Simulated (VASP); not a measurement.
Wanted: the native input for a VASP 6.6.1 run.

```yaml
Task: single point
Functional: PBEsol
Potentials_or_basis: VASP PAW PBE potentials, release 64 (Mg, Se)
Cutoff: 600 eV
k_mesh: 6 × 6 × 6
Occupations: gaussian, width 0.02 eV
Spin: no spin polarisation
Dipole_correction: no
Further_INCAR_settings: ALGO = Normal; EDIFF = 1e-06; NBANDS = 11
```

The structure of MgSe lies in POSCAR:

```
MgSe
1.0
    0.0184481748      2.9797684398      2.9577680581
    2.9797684398      0.0184481748      2.9577680581
    2.9982166146      2.9982166146      0.0000000000
Mg Se
1 1
Direct
    0.0012032183      0.0012032183     -0.0012032183
    0.2487967817      0.2487967817      0.2512032183
```

This cell differs from its parent crystal: strained cell.

One way to write it, as run:

INCAR

```
PREC = Accurate ; ENCUT = 600
EDIFF = 1E-6 ; ISMEAR = 0
SIGMA = 0.02 ; LREAL = False
LASPH = True ; NELM = 120
ALGO = Normal ; ISIF = 2
LWAVE = False ; LCHARG = False
GGA = PS ; NBANDS = 11
GGA_COMPAT = False
```

KPOINTS

```
Automatic mesh
0
Gamma
  6 6 6
```

Potentials or basis: VASP PAW PBE potentials, release 64 (Mg, Se).

The run is started by

```sh
$ cat potpaw_PBE.64/Mg/POTCAR potpaw_PBE.64/Se/POTCAR > POTCAR
$ mpirun -np 1 vasp_std > vasp.out
```

Results of the run:

```
Pressure               : -0.2 GPa
Band gap on the k mesh : 2.47 eV
```

Caveat: the cell differs from its parent crystal (strained cell); the PAW data sets were made with another functional, which shifts forces and pressure a little.

Run time: 47 s on 1 thread of Intel Xeon 8259CL (shared host), peak memory 0.23 GiB.
